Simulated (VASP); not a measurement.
Input of a VASP 6.6.1 run:

Contents of INCAR:

```
SYSTEM = PC3
PREC = Accurate
ENCUT = 600
EDIFF = 1E-7
ISMEAR = 0
SIGMA = 0.1
LREAL = .False.
LASPH = .True.
NELM = 120
ALGO = Normal
ISIF = 3
LWAVE = .False.
LCHARG = .False.
GGA = PE
IBRION = 2
NSW = 90
EDIFFG = -0.04
GGA_COMPAT = .False.
NELMIN = 4
```

The input KPOINTS:

```
Automatic mesh
0
Gamma
  6 6 6
  0 0 0
```

POSCAR

```
PC3
1.0
    3.6439781300      0.0000000000      0.0000000000
    0.0000000000      3.6439781300      0.0000000000
    0.0000000000      0.0000000000      3.6439781300
P C
1 3
Direct
    0.0000000000      0.0000000000      0.0000000000
    0.0000000000      0.5000000000      0.5000000000
    0.5000000000      0.0000000000      0.5000000000
    0.5000000000      0.5000000000      0.0000000000
```

Potentials or basis: VASP PAW PBE potentials, release 64 (P, C).

Launch:

```sh
$ cat potpaw_PBE.64/P/POTCAR potpaw_PBE.64/C/POTCAR > POTCAR
$ mpirun -np 1 vasp_std > vasp.out
```

**Question.** Estimate the relaxed cell.

**Answer.** a = 3.263 Å, b = 3.263 Å, c = 3.263 Å, α = 90.00°, β = 90.00°, γ = 90.00°.

**Question.** Predict the space group after relaxing (to 0.1 Å).

**Answer.** Pm-3m (No. 221).

**Question.** Estimate the relaxed volume.

**Answer.** 8.68 Å³/atom.

Step by step:
| step | energy change (eV) | largest force (eV/Å) | pressure (GPa) | volume (Å³) |
| --- | --- | --- | --- | --- |
| 1 | 0.0000 | 0.0000 | -24.68 | 48.39 |
| 2 | -1.3647 | 0.0000 | -6.94 | 36.47 |
| 3 | -1.4053 | 0.0000 | -0.23 | 34.73 |

Caveat: the volume moved by over 15 % at a fixed basis, so the end points are rough; the highest band is partly filled, so the run has too few bands.

Run time: the PBE cell relaxation behind this (4 atoms in its input) needed 29 s of wall time on one MPI rank of Intel Xeon (Emerald Rapids). The host was shared with other jobs.
